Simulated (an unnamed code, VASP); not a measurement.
# Te2Mo: VASP beside the unnamed code

The input INCAR:

```
SYSTEM = Te2Mo
PREC = Accurate ; ENCUT = 500
EDIFF = 1E-6 ; ISMEAR = -1
SIGMA = 0.05 ; LREAL = .FALSE.
LASPH = .TRUE. ; NELM = 120
ALGO = Normal ; ISIF = 2
LWAVE = .FALSE. ; LCHARG = .FALSE.
GGA = PS ; NBANDS = 64
GGA_COMPAT = .FALSE.
```

The input KPOINTS:

```
regular mesh
0
G
  4 8 2
  0 0 0
```

The input POSCAR:

```
Te2Mo
1.0
    6.3464495577      0.0000000000      0.0000000000
    0.0000000000      3.4942155400      0.0000000000
   -0.5490254083      0.0000000000     14.8561586148
Te Mo
8 4
Direct
    0.0630865700      0.5000000000      0.4013918100
    0.9362609700      0.0000000000      0.5989235800
    0.5672046900      0.0000000000      0.3620628100
    0.4325395100      0.5000000000      0.6382740100
    0.0910474500      0.0000000000      0.1379227500
    0.9094538900      0.5000000000      0.8617520200
    0.5810927600      0.5000000000      0.0985498300
    0.4193469800      0.0000000000      0.9011539900
    0.3196862200      0.0000000000      0.5068268200
    0.6797845000      0.5000000000      0.4935200200
    0.1814915000      0.5000000000      0.0065316300
    0.8190039500      0.0000000000      0.9930897200
```

input.yaml

```yaml
crystal:
  lattice:
    - [6.3464495577, 0.0, 0.0]
    - [0.0, 3.49421554, 0.0]
    - [-0.5490254083, 0.0, 14.8561586148]
  atoms:
    - { symbol: Te, position: [0.06308657, 0.5, 0.40139181] }
    - { symbol: Te, position: [0.93626097, 0.0, 0.59892358] }
    - { symbol: Te, position: [0.56720469, 0.0, 0.36206281] }
    - { symbol: Te, position: [0.43253951, 0.5, 0.63827401] }
    - { symbol: Te, position: [0.09104745, 0.0, 0.13792275] }
    - { symbol: Te, position: [0.90945389, 0.5, 0.86175202] }
    - { symbol: Te, position: [0.58109276, 0.5, 0.09854983] }
    - { symbol: Te, position: [0.41934698, 0.0, 0.90115399] }
    - { symbol: Mo, position: [0.31968622, 0.0, 0.50682682] }
    - { symbol: Mo, position: [0.6797845, 0.5, 0.49352002] }
    - { symbol: Mo, position: [0.1814915, 0.5, 0.00653163] }
    - { symbol: Mo, position: [0.81900395, 0.0, 0.99308972] }
hamiltonian:
  xc: pbesol
  pseudopotentials: { kind: paw }
kpoints:
  mp_grid: { grid: [4, 8, 2] }
  band_path:
    path:
      - [[0.0, 0.0, 0.0], [0.0, 0.0, 0.5], [-0.4927891831, 0.0, 0.5426307308], [-0.5, 0.0, 0.5], [-0.5, 0.5, 0.5], [-0.5072108169, 0.5, 0.4573692692], [-0.5, 0.5, 0.0], [-0.5, 0.0, 0.0], [-0.5072108169, 0.0, 0.4573692692]]
      - [[-0.4927891831, 0.5, 0.5426307308], [0.0, 0.5, 0.5], [0.0, 0.5, 0.0]]
      - [[0.0, 0.0, 0.5], [0.0, 0.5, 0.5]]
    npoints: 10
scf:
  occupations: { method: fermi_dirac, width: 0.05 }
  n_extra_bands: 30
output:
  forces: true
  stress: true
  eigenvalues: true
  fatbands: false
```

Alike in both runs: functional PBEsol; k mesh 4 × 8 × 2; occupations fermi-dirac, width 0.05 eV; no spin polarisation.

```csv
,VASP,unnamed code
version,VASP 6.6.1,unnamed code
potentials or method,"VASP PAW PBE potentials, release 64 (Te, Mo_sv)",unnamed-code PAW
plane-wave cutoff (eV),500,420
valence electrons in the cell,104,184
task,single point,band structure
```

VASP gave:

```
gap on the k mesh at the Fermi level (eV)                     : none
pressure (GPa)                                                : -2.7
traceless stress, the component that is largest in VASP (GPa) : -0.68
rms of the force components (eV/Å)                            : 0.091
```

Problem. Which values does the unnamed code return?

Solution. gap on the k mesh at the Fermi level (eV): none; pressure (GPa): -2.8; traceless stress, the component that is largest in VASP (GPa): -0.66; rms of the force components (eV/Å): 0.100.

VASP's potentials were made for PBE, not for PBEsol. Atom by atom the forces differ by 0.011 eV/Å (rms over components). A gap of «none» marks a metal or a gap that the smearing closes. The functional is the same, so the differences come from potentials, cutoffs and numerics. VASP's potentials hold 104 valence electrons a cell and the unnamed code's 184, so a difference there can come from the potentials and not from the codes.

Neither program's run includes spin-orbit coupling.

Cost of the runs:

|  | VASP | unnamed code |
| --- | --- | --- |
| wall time | not given | 145 s |
| run on | 1 core | 4 threads |
| processor | Intel Xeon 6975P-C (Granite Rapids) | Arm Neoverse V1 |
| launch command | `mpirun -np 1 vasp_std > vasp.out` | `dft run input.yaml --threads 4 --pin off --max-ram 11264MiB --backend cpu --events-out ev --progress --plain --runs-dir out` |

Each time is that of a single run on a shared host, so it is rough. A run may also have computed things that aren't shown. The unnamed code was a development build.
